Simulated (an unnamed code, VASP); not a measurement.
# Ge: VASP beside the unnamed code

File POSCAR:

```
Ge
1.0
    4.0904100000      0.0000000000      0.0000000000
   -2.0452000000      3.5424000000      0.0000000000
    0.0000000000      0.0000000000      3.3265800000
Ge
2
Direct
    0.6666700000      0.3333300000      0.1408600000
    0.3333300000      0.6666700000      0.8591400000
```

Contents of INCAR.step1:

```
SYSTEM = Ge
PREC = Accurate
ENCUT = 520
EDIFF = 1E-5
ISMEAR = -1
SIGMA = 0.05
LREAL = .False.
LASPH = .True.
NELM = 80
ALGO = Normal
ISIF = 2
LWAVE = .True.
LCHARG = .False.
NBANDS = 21
GGA = PE
```

File INCAR.step2:

```
SYSTEM = Ge
PREC = Accurate
ENCUT = 520
EDIFF = 1E-6
ISMEAR = -1
SIGMA = 0.05
LREAL = .False.
LASPH = .True.
NELM = 80
ALGO = Normal
ISIF = 2
LWAVE = .False.
LCHARG = .False.
GGA = PE
LHFCALC = .True.
AEXX = 0.25
PRECFOCK = Normal
NBANDS = 21
ISTART = 1
```

The input KPOINTS:

```
regular mesh
0
Gamma
  4 4 5
  0 0 0
```

Contents of input.yaml:

```yaml
crystal:
  lattice:
    - [4.09041, 0.0, 0.0]
    - [-2.0452, 3.5424, 0.0]
    - [0.0, 0.0, 3.32658]
  atoms:
    - { symbol: Ge, position: [0.66667, 0.33333, 0.14086] }
    - { symbol: Ge, position: [0.33333, 0.66667, 0.85914] }
hamiltonian:
  xc: pbe0
  pseudopotentials: { kind: paw }
kpoints:
  mp_grid: { grid: [4, 4, 5] }
scf:
  occupations: { method: fermi_dirac, width: 0.05 }
  n_extra_bands: 6
output:
  forces: true
  stress: true
  eigenvalues: true
  dos: { projected: true, de: 0.05 }
```

Alike in both runs: functional PBE0; k mesh 4 × 4 × 5; occupations fermi-dirac, width 0.05 eV; no spin polarisation.

|  | VASP | unnamed code |
| --- | --- | --- |
| version | VASP 6.6.1 | unnamed code |
| potentials or method | VASP PAW PBE potentials, release 64 (Ge_d) | unnamed-code PAW |
| plane-wave cutoff (eV) | 520 | 420 |
| valence electrons in the cell | 28 | 28 |
| task | single point | projected density of states |

```tsv
	VASP	unnamed code	unnamed code less VASP
gap on the k mesh at the Fermi level (eV)	none	none	-
pressure (GPa)	-4.0	-4.0	+0.03
traceless stress, the component that is largest in VASP (GPa)	3.23	3.27	+0.045
rms of the force components (eV/Å)	0.042	0.014	-0.0277
```

Atom by atom the forces differ by 0.040 eV/Å (rms over components). A gap of «none» marks a metal or a gap that the smearing closes.

The k mesh is coarse, so the values compare programs but aren't converged.

Time and hardware:

- unnamed code: 12 s of wall time on 2 threads of an Arm Neoverse V2, started by `dft run input.yaml --threads 2 --pin off --max-ram 5632MiB --backend cpu --events-out ev --progress --plain --runs-dir out`.

Each time is that of a single run on a shared host, so it is rough. A run may also have computed things that aren't shown. The unnamed code was a development build.
